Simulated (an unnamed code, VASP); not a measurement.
**One calculation of Ru, two programs**

POSCAR

```
Ru
1.0
    2.7039339012      0.0000000000      0.0000000000
   -1.3519669506      2.3416754486      0.0000000000
    0.0000000000      0.0000000000      4.2670819301
Ru
2
Direct
    0.3333333333      0.6666666667      0.2500000000
    0.6666666667      0.3333333333      0.7500000000
```

Contents of INCAR.step1:

```
PREC = Accurate ; ENCUT = 600
ISMEAR = -1 ; SIGMA = 0.15
LREAL = False ; LASPH = True
NELM = 100 ; GGA = PE
ALGO = Normal ; EDIFF = 1E-4
LWAVE = True ; LCHARG = False
```

Contents of INCAR.step2:

```
PREC = Accurate ; ENCUT = 600
EDIFF = 1E-7 ; ISMEAR = -1
SIGMA = 0.15 ; LREAL = False
LASPH = True ; NELM = 100
ALGO = Normal ; ISIF = 3
LWAVE = False ; LCHARG = False
METAGGA = R2SCAN ; LMIXTAU = True
IBRION = 2 ; NSW = 80
EDIFFG = -0.001 ; ISTART = 1
```

KPOINTS

```
regular mesh
0
Gamma
  15 15 8
```

Input for the unnamed code:

```yaml
crystal:
  lattice:
    - [2.7039339015, 0.0, 0.0]
    - [-1.3519669508, 2.3416754489, 0.0]
    - [0.0, 0.0, 4.2670819314]
  atoms:
    - { symbol: Ru, position: [0.3333333333, 0.6666666667, 0.25] }
    - { symbol: Ru, position: [0.6666666667, 0.3333333333, 0.75] }
basis:
  ecutwfc: 500
kpoints:
  mp_grid: { grid: [15, 15, 8] }
hamiltonian:
  xc: r2scan
  pseudopotentials: { kind: paw, paw: { folder: soft_1 } }
scf:
  occupations: { method: fermi_dirac, width: 0.15 }
output:
  forces: true
  stress: true
  eigenvalues: true
relax:
  adjacent_minimum: "off"
  f_tol: 0.001
  max_steps: 60
  cell: { stress_tol: 0.01 }
```

Alike in both runs: task relaxation of cell and atoms; functional r2SCAN; k mesh 15 × 15 × 8; occupations fermi-dirac, width 0.15 eV; no spin polarisation.

```csv
,VASP,unnamed code
version,VASP 6.6.1,unnamed code
potentials or method,"VASP PAW PBE potentials, release 64 (Ru_pv)","scalar-relativistic, plane waves, PAW"
plane-wave cutoff (eV),600,500
valence electrons in the cell,28,32
```

```tsv
	VASP	unnamed code	unnamed code less VASP
gap on the k mesh at the Fermi level, each at its own relaxed structure (eV)	none	none	-
relaxed volume (Å³/atom)	13.57	13.53	-0.042
relaxed length of the cell vector where the two differ most in proportion (Å)	4.273	4.268	-0.0047
```

VASP's potentials were made for PBE, not for r2SCAN. A gap of «none» marks a metal or a gap that the smearing closes. VASP's potentials hold 28 valence electrons a cell and the unnamed code's 32, so a difference there can come from the potentials and not from the codes.

Cost of the runs:

|  | unnamed code | VASP |
| --- | --- | --- |
| wall time | 5.8 s | not given |
| run on | 4 threads | 1 core |
| processor | Intel Xeon Platinum 8488C (Sapphire Rapids) | AMD EPYC 7571 |
| launch command | `dft run input.yaml --threads 4 --pin off --max-ram 10240MiB --backend cpu --events-out ev --progress --plain --runs-dir out` | `mpirun -np 1 vasp_std > vasp.out` |

Each run was timed once on a shared host, so it is rough. The unnamed code's time covers its whole relaxation, of 4 steps. The unnamed code was a development build.
